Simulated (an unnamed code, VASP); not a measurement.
MoS2 in VASP and in the unnamed code

```
S Mo
1.0
     3.18242    0.00000    0.00000
    -1.59121    2.75606    0.00000
     0.00000    0.00000   54.28517
S Mo
6 3
Direct
  0.33333 0.66667 0.32517
  0.33333 0.66667 0.38251
  0.66667 0.33333 0.43636
  0.66667 0.33333 0.49364
  0.33333 0.66667 0.54749
  0.33333 0.66667 0.60483
  0.66667 0.33333 0.35386
  0.33333 0.66667 0.46500
  0.66667 0.33333 0.57614
```

Alike in both runs: functional PBE; dispersion D3(BJ); k mesh 12 × 12 × 1; occupations gaussian, width 0.02 eV; no spin polarisation.

The unnamed code relaxed the structure, and its values are those at the end. VASP's run is a single point on that final structure, the one shown.

|  | VASP | unnamed code |
| --- | --- | --- |
| version | VASP 6.6.1 | unnamed code |
| potentials or method | VASP PAW PBE potentials, release 64 (S, Mo_sv) | plane-wave PAW, scalar-relativistic |
| plane-wave cutoff (eV) | 400 | 420 |
| valence electrons in the cell | 78 | 78 |

```tsv
	VASP	unnamed code	unnamed code less VASP
gap on the k mesh at the Fermi level (eV)	0.96	0.95	-0.018
rms of the force components (eV/Å)	0.005	0.001	-0.0042
```

The unnamed code's warnings: slab cell height set, stress scf threshold loose.

Run times:

|  | VASP | unnamed code |
| --- | --- | --- |
| wall time | not given | 17 s |
| run on | 1 core | 8 threads |
| processor | virtual AMD Turin | Intel Xeon 6975P-C (Granite Rapids) |
| launch command | `mpirun -np 1 vasp_std > vasp.out` | `dft run input.yaml --threads 8 --pin off --max-ram 20480MiB --backend cpu --events-out ev --progress --plain --runs-dir out` |

Each time is that of a single run on a shared host, so it is rough. The unnamed code's time covers its whole relaxation, of 5 steps. The unnamed code was a development build. These times show the scale of the cost.
